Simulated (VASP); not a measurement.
Runs of VASP 6.6.1 on BaZrO3. The structure is that of space group Pm-3m (No. 221), or close to it. The cells are those of the table. 

| cell | gap on the mesh (eV) | pressure (GPa) |
| --- | --- | --- |
| a = 4.189, b = 4.189, c = 4.128 Å, 5 atoms | (a) | -1.2 |
| a = 4.168, b = 4.168, c = 4.135 Å, 5 atoms | (c) | (b) |
| a = 4.147 Å, 5 atoms | 3.13 | 1.4 |
| a = 4.127, b = 4.127, c = 4.158 Å, 5 atoms | 3.12 | 2.8 |

Alike in all rows: task single point; level LDA; potentials or basis VASP PAW LDA potentials, release 64 (Ba_sv, Zr_sv, O); no spin polarisation; k mesh 4 × 4 × 4; cutoff (eV) 600; smearing gaussian 0.01 eV.

**Question.** Fill in the values left out.

**Answer.** (a) 3.04; (b) 0.2; (c) 3.08.

Caveats: spin-orbit coupling is left out, which moves the levels of the heavy elements.

A k mesh can miss the band edges, and the runs leave out spin-orbit coupling on Ba, Zr.

Time and hardware: 4 timed runs behind this (LDA single point; inputs of 5 atoms) took 31 to 74 s of wall time each, on one MPI rank of Intel Xeon (Emerald Rapids) or Intel Xeon 8481C. Launch command: `mpirun -np 1 vasp_std > vasp.out`. The hosts were shared with other jobs, which can slow a run.
